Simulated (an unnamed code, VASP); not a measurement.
Two plane-wave programs on SnSe

```
CELL_PARAMETERS angstrom
0.00000 2.98800 3.00211
2.98800 0.00000 3.00211
2.98800 2.98800 0.00000
ATOMIC_POSITIONS crystal
Sn 0.00000 0.00000 0.00000
Se 0.50000 0.50000 0.50000
```

Change from the starting cell: biaxial_xy strain -0.5%.

Alike in both runs: task single point; functional HSE06; k mesh 6 × 6 × 6; occupations fermi-dirac, width 0.02 eV; no spin polarisation.

|  | VASP | unnamed code |
| --- | --- | --- |
| version | VASP 6.6.1 | unnamed code |
| potentials or method | VASP PAW PBE potentials, release 64 (Sn_d, Se) | plane waves, PAW |
| plane-wave cutoff (eV) | 520 | 420 |
| valence electrons in the cell | 20 | 30 |

```csv
,VASP,unnamed code,unnamed code less VASP
pressure (GPa),0.3,0.3,+0.07
"traceless stress, the component that is largest in VASP (GPa)",-0.40,-0.40,-0.001
```

VASP's potentials hold 20 valence electrons a cell and the unnamed code's 30, so a difference there can come from the potentials and not from the codes. The unnamed code's warnings: stress exchange threshold loose, stress scf threshold loose.

Time and hardware:

|  | VASP | unnamed code |
| --- | --- | --- |
| wall time | not given | 38 s |
| run on | 2 cores (one MPI rank each) | 4 threads |
| processor | Intel Xeon Platinum 8488C (Sapphire Rapids) | Intel Xeon 6975P-C (Granite Rapids) |
| launch command | `mpirun -np 2 vasp_std > vasp.out` | `dft run input.yaml --threads 4 --pin off --max-ram 3686MiB --backend cpu --events-out ev --progress --plain --runs-dir out` |

Each time is that of a single run on a host shared with other jobs, which can slow it. A run may also have computed things that aren't shown. The unnamed code was a development build. These times show the scale of the cost.
